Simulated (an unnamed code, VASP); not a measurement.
## InO: VASP beside the unnamed code

```
CELL_PARAMETERS angstrom
4.94040 0.00000 0.00000
0.00000 1.35675 2.68383
0.00000 -1.35675 2.68383
ATOMIC_POSITIONS crystal
In 0.50000 0.68675 0.68675
O 0.00000 0.62812 0.62812
```

Alike in both runs: task relaxation of cell and atoms; functional PBE; k mesh 4 × 8 × 8; occupations gaussian, width 0.1 eV; collinear spin.

|  | VASP | unnamed code |
| --- | --- | --- |
| version | VASP 6.6.1 | unnamed code |
| potentials or method | VASP PAW PBE potentials, release 64 (In_d, O), cutoff 600 eV | scalar-relativistic, plane waves, PAW |
| valence electrons in the cell | 19 | 19 |

|  | VASP | unnamed code | unnamed code less VASP |
| --- | --- | --- | --- |
| gap on the k mesh at the Fermi level, each at its own relaxed structure (eV) | none | none | - |
| net moment per atom (μB) | 0.00 | 0.00 | 0.000 |
| relaxed volume (Å³/atom) | 14.92 | 15.00 | +0.075 |
| relaxed length of the cell vector where the two differ most (Å) | 3.319 | 3.323 | +0.0035 |

A gap of «none» marks a metal or a gap that the smearing closes. The unnamed code's warnings: seeded moment not kept.

Noted on VASP's run: the volume moved by over 15 %.

How long it took:

|  | VASP | unnamed code |
| --- | --- | --- |
| wall time | not given | 225 s |
| run on | 1 core | 1 thread |
| processor | Intel Xeon 8259CL | Arm Neoverse V1 |
| launch command | `mpirun -np 1 vasp_std > vasp.out` | `dft run input.yaml --threads 1 --pin off --max-ram 2560MiB --backend cpu --events-out ev --progress --plain --runs-dir out` |

Each run was timed once on a shared host, so it is rough. The unnamed code's time covers its whole relaxation, of 20 steps. The unnamed code was a development build. These times show the scale of the cost.
